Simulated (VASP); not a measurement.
# Sc (Fm-3m) in VASP: further runs, part 2 of 2

VASP 6.6.1. The steps go on from the part before.

### 3 Single point, LDA

This run uses another cell than the first one, of 22.42 Å³/atom.

INCAR reads:

```
ALGO = Normal
EDIFF = 1E-6
ENCUT = 500
GGA_COMPAT = False
ISIF = 2
ISMEAR = -1
LASPH = True
LCHARG = False
LREAL = False
LWAVE = False
NBANDS = 12
NELM = 120
PREC = Accurate
SIGMA = 0.08
```

KPOINTS reads:

```
k-points
0
Gamma
  15 15 15
```

POSCAR reads:

```
Sc
1.0
    0.0000000000      2.2381138032      2.2381138032
    2.2381138032      0.0000000000      2.2381138032
    2.2381138032      2.2381138032      0.0000000000
Sc
1
Direct
    0.0000000000      0.0000000000      0.0000000000
```

Potentials or basis: VASP PAW LDA potentials, release 64 (Sc_sv).

Command:

```
> cat potpaw_LDA.64/Sc_sv/POTCAR > POTCAR
> mpirun -np 1 vasp_std > vasp.out
```

OUTCAR:

```text
EDIFF = 1E-6
   ENCUT = 500
   ISIF = 2
   ISMEAR = -1
   LASPH = True
   LREAL = False
   NELM = 120
   PREC = Accurate

 ion  position               nearest neighbor table
   1  0.000  0.000  0.000-

  LATTYP: Found a face centered cubic cell.
 ALAT       =     4.4762276064

  Lattice vectors:

 A1 = (   0.0000000000,   2.2381138032,   2.2381138032)
 A2 = (   2.2381138032,   0.0000000000,   2.2381138032)
 A3 = (   2.2381138032,   2.2381138032,   0.0000000000)

Analysis of symmetry for initial positions (statically):
=====================================================================
 Subroutine PRICEL returns:
 Original cell was already a primitive cell.

 Routine SETGRP: Setting up the symmetry group for a
 face centered cubic supercell.

 Subroutine GETGRP returns: Found 48 space group operations
 (whereof 48 operations were pure point group operations)
 out of a pool of 48 trial point group operations.

The static configuration has the point symmetry O_h .

Analysis of symmetry for dynamics (positions and initial velocities):
=====================================================================
 Subroutine PRICEL returns:
 Original cell was already a primitive cell.

 Routine SETGRP: Setting up the symmetry group for a
 face centered cubic supercell.

 Subroutine GETGRP returns: Found 48 space group operations
 (whereof 48 operations were pure point group operations)
 out of a pool of 48 trial point group operations.

The dynamic configuration has the point symmetry O_h .

 Subroutine INISYM returns: Found 48 space group operations
 (whereof 48 operations are pure point group operations),
 and found     1 'primitive' translations

----------------------------------------------------------------------------------------

                                     Primitive cell

  volume of cell :      22.4221

  direct lattice vectors                    reciprocal lattice vectors
     0.000000000  2.238113803  2.238113803    -0.223402402  0.223402402  0.223402402
     2.238113803  0.000000000  2.238113803     0.223402402 -0.223402402  0.223402402
     2.238113803  2.238113803  0.000000000     0.223402402  0.223402402 -0.223402402

  length of vectors
     3.165170895  3.165170895  3.165170895     0.386944311  0.386944311  0.386944311

  position of ions in fractional coordinates (direct lattice)
     0.000000000  0.000000000  0.000000000

  ion indices of the primitive-cell ions
   primitive index   ion index
                 1           1

----------------------------------------------------------------------------------------

 KPOINTS: k-points

Automatic generation of k-mesh.
 Grid dimensions read from file:
 generate k-points for:   15   15   15

 Generating k-lattice:

  Cartesian coordinates                     Fractional coordinates (reciprocal lattice)
    -0.014893493  0.014893493  0.014893493     0.066666667  0.000000000  0.000000000
     0.014893493 -0.014893493  0.014893493     0.000000000  0.066666667  0.000000000
     0.014893493  0.014893493 -0.014893493     0.000000000  0.000000000  0.066666667

  Length of vectors
     0.025796287  0.025796287  0.025796287

  Shift w.r.t. Gamma in fractional coordinates (k-lattice)
     0.000000000  0.000000000  0.000000000

 Subroutine IBZKPT returns following result:
 ===========================================

 Found    120 irreducible k-points:

 Following reciprocal coordinates:
            Coordinates               Weight
  0.000000  0.000000  0.000000      1.000000
  0.066667  0.000000  0.000000      8.000000
  0.133333  0.000000  0.000000      8.000000
  0.200000  0.000000  0.000000      8.000000
  0.266667  0.000000  0.000000      8.000000
  0.333333  0.000000  0.000000      8.000000
[... 16 lines left out ...]
  0.133333  0.133333  0.000000      6.000000
  0.200000  0.133333  0.000000     24.000000
 [... further k-points ...]
   k-points           NKPTS =    120   k-points in BZ     NKDIM =    120   number of bands    NBANDS=     12
   number of dos      NEDOS =    301   number of ions     NIONS =      1
   total plane-waves  NPLWV =  13824
   dimension x,y,z NGX =    24 NGY =   24 NGZ =   24
   dimension x,y,z NGXF=    48 NGYF=   48 NGZF=   48
   ions per type =               1
   NGX,Y,Z   is equivalent  to a cutoff of  12.61, 12.61, 12.61 a.u.
   NGXF,Y,Z  is equivalent  to a cutoff of  25.21, 25.21, 25.21 a.u.
 SYSTEM =  unknown system
   PREC   = accura    normal or accurate (medium, high low for compatibility)
   ISTART =      0    job   : 0-new  1-cont  2-samecut
   ICHARG =      2    charge: 1-file 2-atom 10-const
   ISPIN  =      1    spin polarized calculation?
   LNONCOLLINEAR =      F non collinear calculations
   LSORBIT =      F    spin-orbit coupling
   LASPH  =      T    aspherical Exc in radial PAW
   ENCUT  =  500.0 eV  36.75 Ry    6.06 a.u.   5.77  5.77  5.77*2*pi/ulx,y,z
   NELM   =    120;   NELMIN=  2; NELMDL= -5     # of ELM steps
   EDIFF  = 0.1E-05   stopping-criterion for ELM
   LREAL  =      F    real-space projection
   EDIFFG = 0.1E-04   stopping-criterion for IOM
   NSW    =      0    number of steps for IOM
   IBRION =     -1    ionic relax: 0-MD 1-quasi-New 2-CG
   NFREE  =      0    steps in history (QN), initial steepest desc. (CG)
   ISIF   =      2    stress and relaxation
   ISYM   =      2    0-nonsym 1-usesym 2-fastsym
   POTIM  = 0.5000    time-step for ionic-motion
   TEBEG  =    0.0;   TEEND  =   0.0 temperature during run
   PSTRESS=    0.0 pullay stress
   NELECT =      11.0000    total number of electrons
   NUPDOWN=      -1.0000    fix difference up-down
   EMIN   =  10.00;   EMAX   =-10.00  energy-range for DOS
   EFERMI =   0.00;   METHOD = LEGACY
   ISMEAR =    -1;   SIGMA  =   0.08  broadening in eV -4-tet -1-fermi 0-gaus
   EFERMI_NEDOS =   21; number of points for ismear=-14 and -15
   IALGO  =     38    algorithm
   IMIX   =      4    mixing-type and parameters
     AMIX     =   0.40;   BMIX     =  1.00
     AMIX_MAG =   1.60;   BMIX_MAG =  1.00
  volume/ion in A,a.u.               =      22.42       151.31
  Fermi-wavevector in a.u.,A,eV,Ry     =   1.291160  2.439940 22.682210  1.667095
  Thomas-Fermi vector in A             =   2.422948
   LORBIT       =      0    0 simple, 1 ext, 2 COOP (PROOUT), +10 PAW based schemes
   GGA     = CA    functional components
   LHFCALC =     F    Hartree Fock is set to
   AEXX    =    0.0000 exact exchange contribution
   IVDW    =     0    specifies the selected vdW correction
   LEPSILON=     F    determine dielectric tensor
   LRPA    =     F    only Hartree local field effects (RPA)
 non-spin polarized calculation
  energy-cutoff  :      500.00
  volume of cell :       22.42
 maximum number of plane-waves:       584
   NGX = 11   NGY = 11   NGZ = 11

 number of electron      11.0000003 magnetization

 Free energy of the ion-electron system (eV)
  ---------------------------------------------------
  ext. energy  EPLUGINS =         0.00000000
  ---------------------------------------------------
  free energy    TOTEN  =        -6.70214494 eV

  energy without entropy =       -6.66665116  energy(sigma->0) =       -6.68439805

 E-fermi :   4.0970     XC(G=0): -10.5354

 val. band max:        4.0844716157   @ k =  -0.3333   0.4000   0.2000
 cond. band min:       4.0970910692   @ k =   0.4000   0.2000   0.0000
 fundamental gap:      0.0126194535
 Fermi energy:         4.0969963010

 k-point     1 :       0.0000    0.0000    0.0000
  band No.  band energies     occupation
      1     -44.4943      2.00000
      2     -23.1777      2.00000
      3     -23.1777      2.00000
      4     -23.1777      2.00000
      5      -1.2105      2.00000
      6       5.7455      0.00000
      7       5.7455      0.00000
      8       5.7455      0.00000
      9       7.3020      0.00000
     10       7.3020      0.00000
     11      17.2225      0.00000
     12      20.9294      0.00000
[... 331 lines left out ...]
 k-point    24 :       0.2000    0.1333    0.0000
  band No.  band energies     occupation
      1     -44.4611      2.00000
      2     -23.3391      2.00000
      3     -23.2276      2.00000
      4     -23.2231      2.00000
      5      -0.1568      2.00000
      6       4.9712      0.00004
      7       6.1306      0.00000
      8       6.1965      0.00000
      9       6.6371      0.00000
     10       7.5379      0.00000
     11      17.7668      0.00000
     12      18.3381      0.00000

 [... further k-points ...]

------------------------ aborting loop because EDIFF is reached ----------------------------------------

  FORCE on cell =-STRESS in cart. coord.  units (eV):
  Direction    XX          YY          ZZ          XY          YZ          ZX
  --------------------------------------------------------------------------------------
  -------------------------------------------------------------------------------------
  Total        0.0084472      0.0084472      0.0084472      0.0000000     -0.0000000      0.0000000
  in kB        0.6036000      0.6036000      0.6036000      0.0000000     -0.0000000      0.0000000
  external PRESSURE =       0.6036000 kB  Pullay stress =       0.0000000 kB

 VOLUME and BASIS-vectors are now :
 -----------------------------------------------------------------------------
  energy-cutoff  :      500.00
  volume of cell :       22.42
      direct lattice vectors                 reciprocal lattice vectors
     0.000000000  2.238113803  2.238113803    -0.223402402  0.223402402  0.223402402
     2.238113803  0.000000000  2.238113803     0.223402402 -0.223402402  0.223402402
     2.238113803  2.238113803  0.000000000     0.223402402  0.223402402 -0.223402402

 POSITION                                       TOTAL-FORCE (eV/Angst)
 -----------------------------------------------------------------------------------
      0.00000      0.00000      0.00000        -0.000000     -0.000000      0.000000
 -----------------------------------------------------------------------------------
    total drift:                               -0.000000      0.000000     -0.000000

  FREE ENERGIE OF THE ION-ELECTRON SYSTEM (eV)
  ---------------------------------------------------
  free  energy   TOTEN  =        -6.7021449350 eV

  energy  without entropy=       -6.6666511584  energy(sigma->0) =       -6.68439805
```

OSZICAR:

```text
N       E                     dE             d eps       ncg     rms          rms(c)
DAV:   1     0.721227044938E+02    0.72123E+02   -0.49751E+03  2896   0.903E+02
DAV:   2    -0.580226918263E+01   -0.77925E+02   -0.76239E+02  2880   0.295E+02
DAV:   3    -0.730672190075E+01   -0.15045E+01   -0.14678E+01  3960   0.544E+01
DAV:   4    -0.732810891518E+01   -0.21387E-01   -0.21360E-01  3900   0.472E+00
DAV:   5    -0.732832841299E+01   -0.21950E-03   -0.21950E-03  3852   0.411E-01    0.584E+00
DAV:   6    -0.678029075557E+01    0.54804E+00   -0.82222E-01  4364   0.137E+01    0.173E+00
DAV:   7    -0.670811709691E+01    0.72174E-01   -0.13961E-01  4588   0.533E+00    0.471E-01
DAV:   8    -0.670230121738E+01    0.58159E-02   -0.94271E-03  3228   0.142E+00    0.119E-01
DAV:   9    -0.670213942927E+01    0.16179E-03   -0.72567E-04  4492   0.423E-01    0.196E-02
DAV:  10    -0.670214508758E+01   -0.56583E-05   -0.23547E-05  4488   0.607E-02    0.301E-03
DAV:  11    -0.670214493501E+01    0.15257E-06   -0.50163E-07  1924   0.119E-02
   1 F= -.67021449E+01 E0= -.66843980E+01  d E =-.354938E-01
```

Wall time 9.2 s (1 thread of Intel Xeon 8481C, shared host); peak memory 0.14 GiB.

What came out:

```yaml
Free_energy: -6.7021 eV
Pressure: 0.1 GPa
Band_gap_on_the_k_mesh: zero (an odd number of electrons rules out a gap without spin polarisation)
```

Levels at points of the mesh, in eV from the Fermi level:
| k point | band 3 | band 4 | band 5 | band 6 | band 7 | band 8 |
| --- | --- | --- | --- | --- | --- | --- |
| (0.00, 0.00, 0.00) | -27.27 | -27.27 | -5.31 | 1.65 | 1.65 | 1.65 |

The gap in the log of VASP goes by the Fermi energy; the results here count the filled bands.